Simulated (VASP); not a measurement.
# ZrSi15C15 (a cell with a defect) in VASP: notebook

ZrSi15C15 (a cell with a defect) is run at these levels: PBE; tasks: single point.

Everything below comes from runs of VASP 6.6.1. Logs are shortened: lines on timing, memory, paths and dates and some standing lists are left out, and cuts for length are marked.

## 1. The cell of the first run

The cell holds a defect, 31 atoms: a = 7.586 Å, b = 7.586 Å, c = 7.586 Å, α = 109.47°, β = 109.47°, γ = 109.47°.

## 2. Single point, PBE

Input file INCAR:

```
SYSTEM = ZrSi15C15
PREC = Accurate
ENCUT = 520
EDIFF = 1E-6
ISMEAR = -1
SIGMA = 0.01
LREAL = Auto
LASPH = .TRUE.
NELM = 120
ALGO = Normal
ISIF = 2
LWAVE = .FALSE.
LCHARG = .TRUE.
GGA = PE
LELF = .TRUE.
LVHAR = .TRUE.
NBANDS = 87
GGA_COMPAT = .FALSE.
```

Input file KPOINTS:

```
Automatic mesh
0
G
  1 1 1
  0 0 0
```

Input file POSCAR:

```
ZrSi15C15
1.0
   -4.3797050000      4.3797050000     -4.3797050000
    4.3797050000      4.3797050000      4.3797050000
    4.3797050000     -4.3797050000     -4.3797050000
Si Zr C
15 1 15
Direct
   -0.0023226645     -0.0027892670      0.6916761433
   -0.0011293548      0.2486028739      0.5013005785
   -0.0010809170      0.5014195870      0.2483692956
   -0.0063698517      0.7335162581     -0.0016620037
    0.2491053899     -0.0015911790      0.5013232058
    0.2487311726      0.5039411418      0.0005753639
    0.2518355435      0.7513572604      0.7530572824
    0.5019355299     -0.0015461975      0.2483813761
    0.5043883827      0.2482603625      0.0005377397
    0.5009959275      0.5005473388      0.7476668520
    0.5006963382      0.7468720203      0.5025472441
    0.7341162435     -0.0068317812     -0.0016863586
    0.7518573401      0.2513814452      0.7530749378
    0.7473392637      0.5002094163      0.5025361640
    0.7508427781      0.7503542111      0.2509389583
    0.2257727001      0.2252904044      0.2265433867
   -0.0010269007      0.2552702948      0.7554197743
    0.0013659158      0.5021109023      0.5021287883
   -0.0025772679      0.7523205128      0.2522568449
    0.2557210309     -0.0015367959      0.7553900877
    0.2508821404      0.2504191565      0.5199245001
    0.2500989003      0.5197618886      0.2507862248
    0.2500199029      0.7556567026     -0.0010339932
    0.5026221820      0.0009136834      0.5021371247
    0.5202288553      0.2495994560      0.2507401992
    0.5005470113      0.5000984313      0.0006260577
    0.5007442213      0.7492327026      0.7513675074
    0.7528176538     -0.0030771476      0.2522307405
    0.7561175149      0.2495508547     -0.0010455990
    0.7496645825      0.5002621181      0.7513612142
    0.7455714364      0.7450983186      0.4982473824
```

Potentials or basis: VASP PAW PBE potentials, release 64 (Si, Zr_sv, C).

Command:

```sh
cat potpaw_PBE.64/Si/POTCAR potpaw_PBE.64/Zr_sv/POTCAR potpaw_PBE.64/C/POTCAR > POTCAR
mpirun -np 1 vasp_gam > vasp.out
```

OUTCAR:

```text
SYSTEM = ZrSi15C15
   PREC = Accurate
   ENCUT = 520
   EDIFF = 1E-6
   ISMEAR = -1
   LREAL = Auto
   LASPH = .TRUE.
   NELM = 120
   ISIF = 2
   GGA = PE

 ion  position               nearest neighbor table
   1  0.998  0.997  0.692-  31 1.81  17 1.85  20 1.85  15 2.74   2 2.75   5 2.75  11 3.11  14 3.11
                            13 3.13   7 3.13  16 3.33
   2  0.999  0.249  0.501-  21 1.86  28 1.89  17 1.91  18 1.91   1 2.75   8 3.08  15 3.09  13 3.09
                             6 3.09   5 3.10  10 3.11  16 3.11   7 3.11  14 3.12  12 3.12   3 3.13
   3  0.999  0.501  0.248-  22 1.86  29 1.88  19 1.90  18 1.92   4 2.99   9 3.06  13 3.07   5 3.08
                            15 3.08   6 3.08  11 3.11  16 3.12   7 3.13   2 3.13  14 3.13
   4  0.994  0.734  0.998-  30 1.83  19 1.87  23 1.89  13 2.99   3 2.99   6 3.00  16 3.05  10 3.05
                            15 3.07  14 3.07   5 3.12   7 3.12
   5  0.249  0.998  0.501-  21 1.86  19 1.89  20 1.91  24 1.91   1 2.75   3 3.08  15 3.09   7 3.09
                             9 3.09   2 3.10  10 3.11  16 3.11  13 3.11  11 3.12   4 3.12   8 3.13
   6  0.249  0.504  0.001-  22 1.86  17 1.88  23 1.91  26 1.92   4 3.00   8 3.06   7 3.07  13 3.08
                             3 3.08   2 3.09  11 3.11  15 3.11  10 3.13  16 3.13
   7  0.252  0.751  0.753-  20 1.86  23 1.86  27 1.90  18 1.90  12 2.99   6 3.07   8 3.07   9 3.08
                             5 3.09  11 3.09  10 3.10   2 3.11   4 3.12  14 3.12   3 3.13   1 3.13
   8  0.502  0.998  0.248-  25 1.86  23 1.88  28 1.90  24 1.92  12 2.99   6 3.06   7 3.07   2 3.08
                            15 3.08   9 3.08  14 3.11  16 3.12  13 3.13  11 3.13   5 3.13
   9  0.504  0.248  0.001-  25 1.86  20 1.88  29 1.91  26 1.92  12 3.00   3 3.06  13 3.07   7 3.08
                             8 3.08   5 3.09  14 3.11  15 3.11  10 3.13  16 3.13
  10  0.501  0.501  0.748-  21 1.85  30 1.88  27 1.88  26 1.92  11 3.04  14 3.04  12 3.05   4 3.05
                             7 3.10  13 3.10   2 3.11   5 3.11  15 3.12   9 3.13   6 3.13  16 3.23
  11  0.501  0.747  0.503-  22 1.85  31 1.87  27 1.88  24 1.92  10 3.04  14 3.06  12 3.07   7 3.09
                            15 3.11   3 3.11   6 3.11   1 3.11   5 3.12  13 3.12   8 3.13  16 3.23
  12  0.734  0.993  0.998-  27 1.83  28 1.87  29 1.89   7 2.99   8 2.99   9 3.00  16 3.05  10 3.05
                            15 3.07  11 3.07   2 3.12  13 3.12
  13  0.752  0.251  0.753-  17 1.86  29 1.86  30 1.90  24 1.90   4 2.99   9 3.07   3 3.07   6 3.08
                             2 3.09  14 3.09  10 3.10   5 3.11  12 3.12  11 3.12   8 3.13   1 3.13
  14  0.747  0.500  0.503-  25 1.85  31 1.87  30 1.88  18 1.92  10 3.04  11 3.06   4 3.07  13 3.09
                            15 3.11   8 3.11   9 3.11   1 3.11   2 3.12   7 3.12   3 3.13  16 3.23
  15  0.751  0.750  0.251-  28 1.86  19 1.86  26 1.90  31 1.90   1 2.74   4 3.07  12 3.07   8 3.08
                             3 3.08   2 3.09   5 3.09  14 3.11  11 3.11   9 3.11   6 3.11  10 3.12
  16  0.226  0.225  0.227-  21 2.11  22 2.12  25 2.12  12 3.05   4 3.05   2 3.11   5 3.11   3 3.12
                             8 3.12   6 3.13   9 3.13  10 3.23  14 3.23  11 3.23   1 3.33
  17  0.999  0.255  0.755-   1 1.85  13 1.86   6 1.88   2 1.91
  18  0.001  0.502  0.502-   7 1.90   2 1.91   3 1.92  14 1.92
  19  0.997  0.752  0.252-  15 1.86   4 1.87   5 1.89   3 1.90
  20  0.256  0.998  0.755-   1 1.85   7 1.86   9 1.88   5 1.91
  21  0.251  0.250  0.520-  10 1.85   2 1.86   5 1.86  16 2.11
  22  0.250  0.520  0.251-  11 1.85   3 1.86   6 1.86  16 2.12
  23  0.250  0.756  0.999-   7 1.86   8 1.88   4 1.89   6 1.91
  24  0.503  0.001  0.502-  13 1.90   5 1.91   8 1.92  11 1.92
  25  0.520  0.250  0.251-  14 1.85   8 1.86   9 1.86  16 2.12
  26  0.501  0.500  0.001-  15 1.90   6 1.92   9 1.92  10 1.92
  27  0.501  0.749  0.751-  12 1.83  10 1.88  11 1.88   7 1.90
  28  0.753  0.997  0.252-  15 1.86  12 1.87   2 1.89   8 1.90
  29  0.756  0.250  0.999-  13 1.86   3 1.88  12 1.89   9 1.91
  30  0.750  0.500  0.751-   4 1.83  10 1.88  14 1.88  13 1.90
  31  0.746  0.745  0.498-   1 1.81  11 1.87  14 1.87  15 1.90

  LATTYP: Found a body centered cubic cell.
 ALAT       =     8.7594100000

  Lattice vectors:

 A1 = (  -4.3797050000,   4.3797050000,  -4.3797050000)
 A2 = (   4.3797050000,   4.3797050000,   4.3797050000)
 A3 = (   4.3797050000,  -4.3797050000,  -4.3797050000)

Analysis of symmetry for initial positions (statically):
=====================================================================
 Subroutine PRICEL returns:
 Original cell was already a primitive cell.

 Routine SETGRP: Setting up the symmetry group for a
 body centered cubic supercell.

 Subroutine GETGRP returns: Found  1 space group operations
 (whereof  1 operations were pure point group operations)
 out of a pool of 48 trial point group operations.

The static configuration has the point symmetry C_1 .

Analysis of symmetry for dynamics (positions and initial velocities):
=====================================================================
 Subroutine PRICEL returns:
 Original cell was already a primitive cell.

 Routine SETGRP: Setting up the symmetry group for a
 body centered cubic supercell.

 Subroutine GETGRP returns: Found  1 space group operations
 (whereof  1 operations were pure point group operations)
 out of a pool of 48 trial point group operations.

The dynamic configuration has the point symmetry C_1 .

[... 99 lines left out ...]

  Length of vectors
     0.161450778  0.161450778  0.161450778

  Shift w.r.t. Gamma in fractional coordinates (k-lattice)
     0.000000000  0.000000000  0.000000000

 Subroutine IBZKPT returns following result:
 ===========================================

 Found      1 irreducible k-points:

 Following reciprocal coordinates:
            Coordinates               Weight
  0.000000  0.000000  0.000000      1.000000
   k-points           NKPTS =      1   k-points in BZ     NKDIM =      1   number of bands    NBANDS=     87
   number of dos      NEDOS =    301   number of ions     NIONS =     31
   total plane-waves  NPLWV = 175616
   dimension x,y,z NGX =    56 NGY =   56 NGZ =   56
   dimension x,y,z NGXF=   112 NGYF=  112 NGZF=  112
   ions per type =              15   1  15
   NGX,Y,Z   is equivalent  to a cutoff of  12.27, 12.27, 12.27 a.u.
   NGXF,Y,Z  is equivalent  to a cutoff of  24.55, 24.55, 24.55 a.u.
 SYSTEM =  ZrSi15C15
   PREC   = accura    normal or accurate (medium, high low for compatibility)
   ISTART =      0    job   : 0-new  1-cont  2-samecut
   ICHARG =      2    charge: 1-file 2-atom 10-const
   ISPIN  =      1    spin polarized calculation?
   LNONCOLLINEAR =      F non collinear calculations
   LSORBIT =      F    spin-orbit coupling
   LASPH  =      T    aspherical Exc in radial PAW
   ENCUT  =  520.0 eV  38.22 Ry    6.18 a.u.  14.10 14.10 14.10*2*pi/ulx,y,z
   NELM   =    120;   NELMIN=  2; NELMDL= -5     # of ELM steps
   EDIFF  = 0.1E-05   stopping-criterion for ELM
   LREAL  =      T    real-space projection
   EDIFFG = 0.1E-04   stopping-criterion for IOM
   NSW    =      0    number of steps for IOM
   IBRION =     -1    ionic relax: 0-MD 1-quasi-New 2-CG
   NFREE  =      0    steps in history (QN), initial steepest desc. (CG)
   ISIF   =      2    stress and relaxation
   ISYM   =      2    0-nonsym 1-usesym 2-fastsym
   POTIM  = 0.5000    time-step for ionic-motion
   TEBEG  =    0.0;   TEEND  =   0.0 temperature during run
   PSTRESS=    0.0 pullay stress
   NELECT =     132.0000    total number of electrons
   NUPDOWN=      -1.0000    fix difference up-down
   EMIN   =  10.00;   EMAX   =-10.00  energy-range for DOS
   EFERMI =   0.00;   METHOD = LEGACY
   ISMEAR =    -1;   SIGMA  =   0.01  broadening in eV -4-tet -1-fermi 0-gaus
   EFERMI_NEDOS =   21; number of points for ismear=-14 and -15
   IALGO  =     38    algorithm
   IMIX   =      4    mixing-type and parameters
     AMIX     =   0.40;   BMIX     =  1.00
     AMIX_MAG =   1.60;   BMIX_MAG =  1.00
  volume/ion in A,a.u.               =      10.84        73.15
  Fermi-wavevector in a.u.,A,eV,Ry     =   1.198951  2.265688 19.558137  1.437483
  Thomas-Fermi vector in A             =   2.334826
   LORBIT       =      0    0 simple, 1 ext, 2 COOP (PROOUT), +10 PAW based schemes
   GGA     = PE    functional components
   LHFCALC =     F    Hartree Fock is set to
   AEXX    =    0.0000 exact exchange contribution
   IVDW    =     0    specifies the selected vdW correction
   LEPSILON=     F    determine dielectric tensor
   LRPA    =     F    only Hartree local field effects (RPA)
 non-spin polarized calculation
  energy-cutoff  :      520.00
  volume of cell :      336.04
 maximum number of plane-waves:      4475
   NGX = 29   NGY = 29   NGZ = 29

 number of electron     131.9999995 magnetization

 Free energy of the ion-electron system (eV)
  ---------------------------------------------------
  ext. energy  EPLUGINS =         0.00000000
  ---------------------------------------------------
  free energy    TOTEN  =      -228.65647108 eV

  energy without entropy =     -228.65647108  energy(sigma->0) =     -228.65647108

 E-fermi :   9.1980     XC(G=0): -11.2968

 val. band max:        8.8955986504   @ k =   0.0000   0.0000   0.0000
 cond. band min:       9.6329623412   @ k =   0.0000   0.0000   0.0000
 fundamental gap:      0.7373636909
 Fermi energy:         9.1980152574

 k-point     1 :       0.0000    0.0000    0.0000
  band No.  band energies     occupation
      1     -39.6975      2.00000
      2     -17.9782      2.00000
      3     -17.9750      2.00000
      4     -17.7791      2.00000
      5      -7.2037      2.00000
      6      -4.7348      2.00000
[... 70 lines left out ...]
     77      12.7614      0.00000
     78      12.9825      0.00000
 [bands above 78 left out]

------------------------ aborting loop because EDIFF is reached ----------------------------------------

  FORCE on cell =-STRESS in cart. coord.  units (eV):
  Direction    XX          YY          ZZ          XY          YZ          ZX
  --------------------------------------------------------------------------------------
  -------------------------------------------------------------------------------------
  Total        9.2731306     10.8993601      9.2786444      0.4120037     -0.4193411     -3.6255379
  in kB       44.2122270     51.9657277     44.2385155      1.9643423     -1.9993250    -17.2857592
  external PRESSURE =      46.8054901 kB  Pullay stress =       0.0000000 kB

 VOLUME and BASIS-vectors are now :
 -----------------------------------------------------------------------------
  energy-cutoff  :      520.00
  volume of cell :      336.04
      direct lattice vectors                 reciprocal lattice vectors
    -4.379705000  4.379705000 -4.379705000     0.000000000  0.114162940 -0.114162940
     4.379705000  4.379705000  4.379705000     0.114162940  0.114162940  0.000000000
     4.379705000 -4.379705000 -4.379705000     0.114162940  0.000000000 -0.114162940

 POSITION                                       TOTAL-FORCE (eV/Angst)
 -----------------------------------------------------------------------------------
      3.02729      5.70768     -3.03138        -0.001549      0.012732      0.001802
     -1.09040      3.26802     -5.48150        -0.008185      0.008218     -0.002365
     -1.09112      5.48326     -3.26669        -0.009101     -0.001890     -0.008941
      3.23320      3.19197     -5.51165         0.000613      0.000047     -0.005030
      5.47738      3.26810      1.08608         0.001943      0.008996      0.011839
      1.12026      3.29396      1.11522        -0.003928     -0.009219     -0.003082
[... 23 lines left out ...]
      2.19843      2.18357     -4.38305         0.008880     -0.007295      0.006731
      2.18010      4.34652     -2.18425         0.000817     -0.002523     -0.001191
 -----------------------------------------------------------------------------------
    total drift:                                0.017960     -0.006545      0.006887

  FREE ENERGIE OF THE ION-ELECTRON SYSTEM (eV)
  ---------------------------------------------------
  free  energy   TOTEN  =      -228.6564710845 eV

  energy  without entropy=     -228.6564710845  energy(sigma->0) =     -228.65647108
```

It took 66 s on 1 thread of AMD EPYC 7R43 (Zen 3), shared host; peak memory 0.36 GiB.

What came out:

```yaml
Free_energy: -228.6565 eV
Pressure: 4.7 GPa
Largest_force: 0.044 eV/Å
Band_gap_on_the_k_mesh: 0.74 eV
```

Forces in eV/Å, atoms in the order of the input:
```
Si  -0.002  0.013  0.002
Si  -0.008  0.008 -0.002
Si  -0.009 -0.002 -0.009
Si   0.001  0.000 -0.005
Si   0.002  0.009  0.012
Si  -0.004 -0.009 -0.003
Si   0.001  0.004  0.004
Si   0.005 -0.001  0.011
Si   0.002 -0.011  0.002
Si  -0.004 -0.005  0.004
Si  -0.008 -0.005  0.000
Si   0.005 -0.001 -0.002
Si  -0.004  0.003  0.001
Si   0.000 -0.005  0.007
Si   0.007  0.000 -0.006
Zr  -0.015 -0.016  0.015
C   -0.006  0.002  0.008
C    0.005  0.000 -0.001
C    0.000 -0.006 -0.006
C   -0.007  0.001  0.001
C    0.023 -0.007 -0.030
C    0.029  0.029  0.015
C   -0.017 -0.003 -0.014
C   -0.002 -0.005  0.001
C   -0.011  0.021 -0.021
C   -0.001  0.005 -0.007
C   -0.012 -0.002 -0.005
C    0.011 -0.007  0.007
C    0.010 -0.001  0.014
C    0.009 -0.007  0.007
C    0.001 -0.003 -0.001
```

Stress tensor (GPa, compression positive):
```
 4.42  0.20 -1.73
 0.20  5.20 -0.20
-1.73 -0.20  4.42
```

Levels at points of the mesh, in eV from the valence-band top:
```csv
k point,band 62,band 63,band 64,band 65,band 66,band 67,band 68,band 69,band 70,band 71
"(0.00, 0.00, 0.00)",-1.80,-1.30,-1.28,-1.08,0.00,0.74,0.76,1.17,1.48,1.99
```

Caveat: the k points lie up to 1.01 Å⁻¹ apart.

## 3. Single point, PBE

INCAR is that of step 2.

KPOINTS is that of step 2.

Input file POSCAR:

```
ZrSi15C15
1.0
   -4.3797050000      4.3797050000     -4.3797050000
    4.3797050000      4.3797050000      4.3797050000
    4.3797050000     -4.3797050000     -4.3797050000
Si Zr C
15 1 15
Direct
    0.0022573442      0.0025559036      0.7484651498
   -0.0148870903      0.2445622309      0.4976785945
   -0.0005411861      0.5026654620      0.2477680965
   -0.0033112728      0.7466752932     -0.0052213249
    0.2444103764     -0.0155627130      0.4978756726
    0.2470990214      0.4940139965     -0.0064688444
    0.2476890048      0.7479690278      0.7430909873
    0.5025106077     -0.0002770482      0.2477971549
    0.4937869721      0.2473816749     -0.0062796061
    0.5544864900      0.5546684806      0.8039691157
    0.4971515420      0.7529648346      0.4955526312
    0.7463607418     -0.0032155910     -0.0052214438
    0.7478669542      0.2479618951      0.7431150104
    0.7528014665      0.4973740060      0.4956845114
    0.7488129536      0.7490565623      0.2452372044
    0.2480040678      0.2483563409      0.2694159874
   -0.0015848297      0.2475585237      0.7446256976
    0.0060352944      0.5003255535      0.4971606526
   -0.0059369278      0.7497113161      0.2438687300
    0.2473243241     -0.0013269611      0.7448866588
   -0.0202959873     -0.0200175051     -0.0240171339
    0.2482521142      0.5187027167      0.2452491803
    0.2493981496      0.7484607941     -0.0059811672
    0.5001528936      0.0062830292      0.4972358524
    0.5185359181      0.2485361827      0.2455221668
    0.4963491432      0.4965645193     -0.0020826246
    0.4923587840      0.7493233045      0.7406118415
    0.7494294013     -0.0057541233      0.2438480543
    0.7481446713      0.2495379702     -0.0060045679
    0.7493277326      0.4927226676      0.7408618012
    0.7488669219      0.7490776202      0.4955395613
```

Potentials or basis: VASP PAW PBE potentials, release 64 (Si, Zr_sv, C).

Command:

```sh
cat potpaw_PBE.64/Si/POTCAR potpaw_PBE.64/Zr_sv/POTCAR potpaw_PBE.64/C/POTCAR > POTCAR
mpirun -np 1 vasp_gam > vasp.out
```

Run time: 61 s. Hardware: 1 thread of AMD EPYC 7R43 (Zen 3), shared host; peak memory 0.36 GiB.

It converged, with:

```yaml
Free_energy: -228.6542 eV
Pressure: 4.7 GPa
Largest_force: 0.019 eV/Å
Band_gap_on_the_k_mesh: 0.73 eV
```

Forces on the atoms (eV/Å):
```
Si  -0.002  0.005  0.003
Si   0.005 -0.010  0.004
Si  -0.006  0.007 -0.003
Si   0.017  0.007  0.007
Si  -0.011 -0.008  0.006
Si  -0.009 -0.006 -0.005
Si  -0.010  0.008  0.004
Si   0.010  0.002  0.006
Si   0.003 -0.005  0.005
Si   0.014  0.012 -0.005
Si  -0.004 -0.015  0.001
Si  -0.010  0.007 -0.004
Si  -0.004  0.002  0.007
Si  -0.002 -0.011  0.004
Si  -0.010  0.005  0.006
Zr   0.006 -0.006 -0.008
C    0.008 -0.004 -0.013
C    0.002  0.003  0.003
C   -0.001 -0.001 -0.001
C    0.011 -0.006 -0.010
C   -0.006 -0.014  0.001
C    0.015  0.007  0.009
C    0.000 -0.006 -0.011
C   -0.006  0.008 -0.001
C   -0.012  0.011 -0.008
C   -0.002 -0.005  0.001
C    0.005  0.004  0.003
C    0.004  0.004 -0.003
C    0.006 -0.005 -0.002
C   -0.013  0.003  0.007
C    0.005  0.004 -0.005
```

Stress tensor (GPa, compression positive):
```
 4.42 -0.20 -1.72
-0.20  5.18  0.21
-1.72  0.21  4.43
```

Levels at points of the mesh, in eV from the valence-band top:
```tsv
k point	band 63	band 64	band 65	band 66	band 67	band 68	band 69	band 70
(0.00, 0.00, 0.00)	-1.31	-1.28	-1.08	0.00	0.73	0.75	1.17	1.47
```

Caveat: the k points lie up to 1.01 Å⁻¹ apart.

[end of part 1 of 2]
